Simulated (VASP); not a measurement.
# Ta4O (P4/mmm) in VASP: a series of runs

Runs on Ta4O. Level: PBE. Tasks: single point.

Program: VASP 6.6.1. These are calculated values, not measurements. Logs are shortened: lines on timing, memory, paths and dates and some standing lists are left out, and cuts for length are marked.

## (1) The cell of the first run

It takes space group P4/mmm (No. 123, tetragonal). Conventional cell: a = 3.255 Å, b = 3.255 Å, c = 7.395 Å, α = 90.00°, β = 90.00°, γ = 90.00°. Ta (site symmetry 4/mmm) has 4 O at 2.30 Å and 12 Ta at 3.11 to 3.25 Å within 3.3 Å. Ta (site symmetry 4mm) has 1 O at 2.09 Å and 4 Ta at 2.81 Å within 2.9 Å. Within 3.7 Å of Ta (site symmetry 4/mmm) lie 14 Ta at 2.81 to 3.70 Å. O (site symmetry 4/mmm) has 6 Ta at 2.09 to 2.30 Å within 2.8 Å.

## (2) Single point, PBE

INCAR

```
  PREC = Accurate
  ENCUT = 520
  EDIFF = 1E-6
  ISMEAR = 0
  SIGMA = 0.15
  LREAL = False
  LASPH = True
  NELM = 60
  ALGO = Normal
  ISIF = 2
  LWAVE = False
  LCHARG = False
  GGA = PE
  NBANDS = 33
```

KPOINTS

```
regular mesh
0
Gamma
  10 10 6
```

POSCAR

```
Ta4O
1.0
    3.2547070441      0.0000000000      0.0000000000
    0.0000000000      3.2547070441      0.0000000000
    0.0000000000      0.0000000000      7.3953866538
Ta O
4 1
Direct
    0.0000000000      0.0000000000      0.5000000000
    0.5000000000      0.5000000000      0.7829127293
    0.5000000000      0.5000000000      0.2170872707
    0.0000000000      0.0000000000      0.0000000000
    0.5000000000      0.5000000000      0.5000000000
```

Potentials or basis: VASP PAW PBE potentials, release 64 (Ta_pv, O).

Launch:

```sh
$ cat potpaw_PBE.64/Ta_pv/POTCAR potpaw_PBE.64/O/POTCAR > POTCAR
$ mpirun -np 1 vasp_std > vasp.out
```

OUTCAR:

```text
PREC = Accurate
   ENCUT = 520
   EDIFF = 1E-6
   ISMEAR = 0
   LREAL = False
   LASPH = True
   NELM = 60
   ISIF = 2
   GGA = PE

 ion  position               nearest neighbor table
   1  0.000  0.000  0.500-   5 2.30   5 2.30   5 2.30   5 2.30   3 3.11   3 3.11   2 3.11   3 3.11
                             2 3.11   2 3.11   3 3.11   2 3.11
   2  0.500  0.500  0.783-   5 2.09   4 2.81   4 2.81   4 2.81   4 2.81   1 3.11   1 3.11   1 3.11
                             1 3.11   3 3.21
   3  0.500  0.500  0.217-   5 2.09   4 2.81   4 2.81   4 2.81   4 2.81   1 3.11   1 3.11   1 3.11
                             1 3.11   2 3.21
   4  0.000  0.000  0.000-   2 2.81   3 2.81   2 2.81   3 2.81   2 2.81   3 2.81   2 2.81   3 2.81

   5  0.500  0.500  0.500-   2 2.09   3 2.09   1 2.30   1 2.30   1 2.30   1 2.30

  LATTYP: Found a simple tetragonal cell.
 ALAT       =     3.2547070441
 C/A-ratio  =     2.2722126918

  Lattice vectors:

 A1 = (   3.2547070441,   0.0000000000,   0.0000000000)
 A2 = (   0.0000000000,   3.2547070441,   0.0000000000)
 A3 = (   0.0000000000,   0.0000000000,   7.3953866538)

Analysis of symmetry for initial positions (statically):
=====================================================================
 Subroutine PRICEL returns:
 Original cell was already a primitive cell.

 Routine SETGRP: Setting up the symmetry group for a
 simple tetragonal supercell.

 Subroutine GETGRP returns: Found 16 space group operations
 (whereof 16 operations were pure point group operations)
 out of a pool of 16 trial point group operations.

The static configuration has the point symmetry D_4h.

Analysis of symmetry for dynamics (positions and initial velocities):
=====================================================================
 Subroutine PRICEL returns:
 Original cell was already a primitive cell.

 Routine SETGRP: Setting up the symmetry group for a
 simple tetragonal supercell.

 Subroutine GETGRP returns: Found 16 space group operations
 (whereof 16 operations were pure point group operations)
 out of a pool of 16 trial point group operations.

The dynamic configuration has the point symmetry D_4h.

 Subroutine INISYM returns: Found 16 space group operations
 (whereof 16 operations are pure point group operations),
 and found     1 'primitive' translations

----------------------------------------------------------------------------------------

                                     Primitive cell

  volume of cell :      78.3402

  direct lattice vectors                    reciprocal lattice vectors
     3.254707044  0.000000000  0.000000000     0.307247315  0.000000000  0.000000000
     0.000000000  3.254707044  0.000000000     0.000000000  0.307247315  0.000000000
     0.000000000  0.000000000  7.395386654     0.000000000  0.000000000  0.135219434

  length of vectors
     3.254707044  3.254707044  7.395386654     0.307247315  0.307247315  0.135219434

  position of ions in fractional coordinates (direct lattice)
     0.000000000  0.000000000  0.500000000
     0.500000000  0.500000000  0.782912729
     0.500000000  0.500000000  0.217087271
     0.000000000  0.000000000  0.000000000
     0.500000000  0.500000000  0.500000000

  ion indices of the primitive-cell ions
   primitive index   ion index
                 1           1
                 2           2
                 3           3
                 4           4
                 5           5

----------------------------------------------------------------------------------------

 KPOINTS: regular mesh

Automatic generation of k-mesh.
 Grid dimensions read from file:
 generate k-points for:   10   10    6

 Generating k-lattice:

  Cartesian coordinates                     Fractional coordinates (reciprocal lattice)
     0.030724731  0.000000000  0.000000000     0.100000000  0.000000000  0.000000000
     0.000000000  0.030724731  0.000000000     0.000000000  0.100000000  0.000000000
     0.000000000  0.000000000  0.022536572     0.000000000  0.000000000  0.166666667

  Length of vectors
     0.030724731  0.030724731  0.022536572

  Shift w.r.t. Gamma in fractional coordinates (k-lattice)
     0.000000000  0.000000000  0.000000000

 Subroutine IBZKPT returns following result:
 ===========================================

 Found     84 irreducible k-points:

 Following reciprocal coordinates:
            Coordinates               Weight
  0.000000  0.000000  0.000000      1.000000
  0.100000  0.000000  0.000000      4.000000
  0.200000  0.000000  0.000000      4.000000
  0.300000  0.000000  0.000000      4.000000
  0.400000  0.000000  0.000000      4.000000
  0.500000  0.000000  0.000000      2.000000
[... 16 lines left out ...]
  0.100000  0.000000  0.166667      8.000000
  0.200000  0.000000  0.166667      8.000000
 [... further k-points ...]
   k-points           NKPTS =     84   k-points in BZ     NKDIM =     84   number of bands    NBANDS=     33
   number of dos      NEDOS =    301   number of ions     NIONS =      5
   total plane-waves  NPLWV =  32256
   dimension x,y,z NGX =    24 NGY =   24 NGZ =   56
   dimension x,y,z NGXF=    48 NGYF=   48 NGZF=  112
   ions per type =               4   1
   NGX,Y,Z   is equivalent  to a cutoff of  12.26, 12.26, 12.59 a.u.
   NGXF,Y,Z  is equivalent  to a cutoff of  24.52, 24.52, 25.18 a.u.
 SYSTEM =  unknown system
   PREC   = accura    normal or accurate (medium, high low for compatibility)
   ISTART =      0    job   : 0-new  1-cont  2-samecut
   ICHARG =      2    charge: 1-file 2-atom 10-const
   ISPIN  =      1    spin polarized calculation?
   LNONCOLLINEAR =      F non collinear calculations
   LSORBIT =      F    spin-orbit coupling
   LASPH  =      T    aspherical Exc in radial PAW
   ENCUT  =  520.0 eV  38.22 Ry    6.18 a.u.   6.05  6.05 13.75*2*pi/ulx,y,z
   NELM   =     60;   NELMIN=  2; NELMDL= -5     # of ELM steps
   EDIFF  = 0.1E-05   stopping-criterion for ELM
   LREAL  =      F    real-space projection
   EDIFFG = 0.1E-04   stopping-criterion for IOM
   NSW    =      0    number of steps for IOM
   IBRION =     -1    ionic relax: 0-MD 1-quasi-New 2-CG
   NFREE  =      0    steps in history (QN), initial steepest desc. (CG)
   ISIF   =      2    stress and relaxation
   ISYM   =      2    0-nonsym 1-usesym 2-fastsym
   POTIM  = 0.5000    time-step for ionic-motion
   TEBEG  =    0.0;   TEEND  =   0.0 temperature during run
   PSTRESS=    0.0 pullay stress
   NELECT =      50.0000    total number of electrons
   NUPDOWN=      -1.0000    fix difference up-down
   EMIN   =  10.00;   EMAX   =-10.00  energy-range for DOS
   EFERMI =   0.00;   METHOD = LEGACY
   ISMEAR =     0;   SIGMA  =   0.15  broadening in eV -4-tet -1-fermi 0-gaus
   EFERMI_NEDOS =   21; number of points for ismear=-14 and -15
   IALGO  =     38    algorithm
   IMIX   =      4    mixing-type and parameters
     AMIX     =   0.40;   BMIX     =  1.00
     AMIX_MAG =   1.60;   BMIX_MAG =  1.00
  volume/ion in A,a.u.               =      15.67       105.73
  Fermi-wavevector in a.u.,A,eV,Ry     =   1.409516  2.663599 27.031166  1.986735
  Thomas-Fermi vector in A             =   2.531564
   LORBIT       =      0    0 simple, 1 ext, 2 COOP (PROOUT), +10 PAW based schemes
   GGA     = PE    functional components
   LHFCALC =     F    Hartree Fock is set to
   AEXX    =    0.0000 exact exchange contribution
   IVDW    =     0    specifies the selected vdW correction
   LEPSILON=     F    determine dielectric tensor
   LRPA    =     F    only Hartree local field effects (RPA)
 non-spin polarized calculation
 Gauss-broadening in eV      SIGMA  =   0.15
  energy-cutoff  :      520.00
  volume of cell :       78.34
 maximum number of plane-waves:      2144
   NGX = 13   NGY = 13   NGZ = 27

 number of electron      50.0000004 magnetization

 Free energy of the ion-electron system (eV)
  ---------------------------------------------------
  ext. energy  EPLUGINS =         0.00000000
  ---------------------------------------------------
  free energy    TOTEN  =       -55.10204759 eV

  energy without entropy =      -55.07998667  energy(sigma->0) =      -55.09101713

 E-fermi :   6.4620     XC(G=0): -12.6187

 val. band max:        6.4577417405   @ k =   0.2000   0.0000   0.5000
 cond. band min:       6.4747698464   @ k =   0.5000   0.5000   0.5000
 fundamental gap:      0.0170281059
 Fermi energy:         6.4620376989

 k-point     1 :       0.0000    0.0000    0.0000
  band No.  band energies     occupation
      1     -29.1405      2.00000
      2     -29.1405      2.00000
      3     -28.7597      2.00000
      4     -28.1895      2.00000
      5     -28.0621      2.00000
      6     -27.8500      2.00000
[... 25 lines left out ...]
     32       8.1388      0.00000
     33       8.9062      0.00000

 k-point     2 :       0.1000    0.0000    0.0000
  band No.  band energies     occupation
      1     -29.1775      2.00000
      2     -29.1364      2.00000
      3     -28.7543      2.00000
      4     -28.2015      2.00000
      5     -28.0704      2.00000
      6     -27.8527      2.00000
[... 25 lines left out ...]
     32       8.7216      0.00000
     33       9.2761      0.00000

 k-point     3 :       0.2000    0.0000    0.0000
  band No.  band energies     occupation
      1     -29.2709      2.00000
      2     -29.1254      2.00000
      3     -28.7425      2.00000
      4     -28.2310      2.00000
      5     -28.0923      2.00000
      6     -27.8682      2.00000
[... 25 lines left out ...]
     32       9.1289      0.00000
     33       9.2723      0.00000

 k-point     4 :       0.3000    0.0000    0.0000
  band No.  band energies     occupation
      1     -29.3811      2.00000
      2     -29.1119      2.00000
      3     -28.7339      2.00000
      4     -28.2629      2.00000
      5     -28.1159      2.00000
      6     -27.9042      2.00000
[... 673 lines left out ...]
     32       8.4025      0.00000
     33       8.7664      0.00000

 k-point    23 :       0.1000    0.0000    0.1667
  band No.  band energies     occupation
      1     -29.1774      2.00000
      2     -29.1363      2.00000
      3     -28.7570      2.00000
      4     -28.1908      2.00000
      5     -28.0722      2.00000
      6     -27.8545      2.00000
[... 25 lines left out ...]
     32       8.6613      0.00000
     33       9.2047      0.00000

 k-point    24 :       0.2000    0.0000    0.1667
  band No.  band energies     occupation
      1     -29.2706      2.00000
      2     -29.1254      2.00000
      3     -28.7460      2.00000
      4     -28.2147      2.00000
      5     -28.0942      2.00000
      6     -27.8695      2.00000
[... 25 lines left out ...]
     32       9.1287      0.00000
     33       9.1434      0.00000

 [... further k-points ...]

------------------------ aborting loop because EDIFF is reached ----------------------------------------

  FORCE on cell =-STRESS in cart. coord.  units (eV):
  Direction    XX          YY          ZZ          XY          YZ          ZX
  --------------------------------------------------------------------------------------
  -------------------------------------------------------------------------------------
  Total        0.1074700      0.1074700      0.2279360      0.0000000      0.0000000     -0.0000000
  in kB        2.1979268      2.1979268      4.6616414      0.0000000      0.0000000     -0.0000000
  external PRESSURE =       3.0191650 kB  Pullay stress =       0.0000000 kB

 VOLUME and BASIS-vectors are now :
 -----------------------------------------------------------------------------
  energy-cutoff  :      520.00
  volume of cell :       78.34
      direct lattice vectors                 reciprocal lattice vectors
     3.254707044  0.000000000  0.000000000     0.307247315  0.000000000  0.000000000
     0.000000000  3.254707044  0.000000000     0.000000000  0.307247315  0.000000000
     0.000000000  0.000000000  7.395386654     0.000000000  0.000000000  0.135219434

 POSITION                                       TOTAL-FORCE (eV/Angst)
 -----------------------------------------------------------------------------------
      0.00000      0.00000      3.69769        -0.000000      0.000000      0.000000
      1.62735      1.62735      5.78994         0.000000     -0.000000      0.029444
      1.62735      1.62735      1.60544        -0.000000     -0.000000     -0.029444
      0.00000      0.00000      0.00000        -0.000000      0.000000      0.000000
      1.62735      1.62735      3.69769        -0.000000      0.000000      0.000000
 -----------------------------------------------------------------------------------
    total drift:                                0.000000     -0.000000      0.000000

  FREE ENERGIE OF THE ION-ELECTRON SYSTEM (eV)
  ---------------------------------------------------
  free  energy   TOTEN  =       -55.1020475895 eV

  energy  without entropy=      -55.0799866690  energy(sigma->0) =      -55.09101713
```

Run time: 2.3 min. Hardware: 1 thread of Intel Xeon Platinum 8259CL at 2.50GHz (Skylake/Cascade Lake), shared host; peak memory 0.29 GiB.

What came out:

- Free energy: -55.1020 eV
- Pressure: 0.3 GPa
- Largest force: 0.029 eV/Å
- Band gap on the k mesh: zero (bands 25 and 26 overlap by 0.90 eV)

Forces in eV/Å, atoms in the order of the input:
```
Ta   0.000  0.000  0.000
Ta   0.000  0.000  0.029
Ta   0.000  0.000 -0.029
Ta   0.000  0.000  0.000
O    0.000  0.000  0.000
```

Caveat: spin-orbit coupling is left out, which moves the levels of the heavy elements.

## (3) Single point, PBE

INCAR

```
PREC = Accurate ; ENCUT = 520
EDIFF = 1E-6 ; ISMEAR = 0
SIGMA = 0.1 ; LREAL = False
LASPH = True ; NELM = 80
ALGO = Normal ; ISIF = 2
LWAVE = False ; LCHARG = False
GGA = PE ; NBANDS = 33
```

KPOINTS

```
regular mesh
0
Gamma
  12 12 6
```

POSCAR is that of step 2.

Potentials or basis: VASP PAW PBE potentials, release 64 (Ta_pv, O).

Launch:

```sh
$ cat potpaw_PBE.64/Ta_pv/POTCAR potpaw_PBE.64/O/POTCAR > POTCAR
$ mpirun -np 1 vasp_std > vasp.out
```

Wall time 2.9 min (1 thread of Intel Xeon Platinum 8259CL at 2.50GHz (Skylake/Cascade Lake), shared host); peak memory 0.34 GiB.

Results (log left out):

- Free energy: -55.0908 eV
- Pressure: 0.2 GPa
- Largest force: 0.035 eV/Å
- Band gap on the k mesh: zero (bands 25 and 26 overlap by 0.99 eV)

Forces in eV/Å, atoms in the order of the input:
```
Ta   0.000  0.000  0.000
Ta   0.000  0.000  0.035
Ta   0.000  0.000 -0.035
Ta   0.000  0.000  0.000
O    0.000  0.000  0.000
```

Stress tensor (GPa, compression positive):
```
0.17 0.00 0.00
0.00 0.17 0.00
0.00 0.00 0.38
```

Levels at points of the mesh, in eV from the Fermi level:
```
           k point  band 23  band 24  band 25  band 26  band 27  band 28
(0.00, 0.00, 0.00)    -0.45    -0.45    -0.19     0.53     1.04     1.04
(0.50, 0.00, 0.00)    -0.91    -0.66     0.22     0.92     0.93     1.32
(0.50, 0.50, 0.00)    -1.50    -0.65    -0.65     1.67     2.42     2.77
(0.00, 0.00, 0.50)    -0.52    -0.52     0.18     0.70     0.70     0.82
(0.50, 0.00, 0.50)    -1.00    -0.63    -0.43     1.04     1.31     1.59
(0.50, 0.50, 0.50)    -1.69     0.03     0.03     1.67     1.93     1.93
```

Caveat: spin-orbit coupling is left out, which moves the levels of the heavy elements.
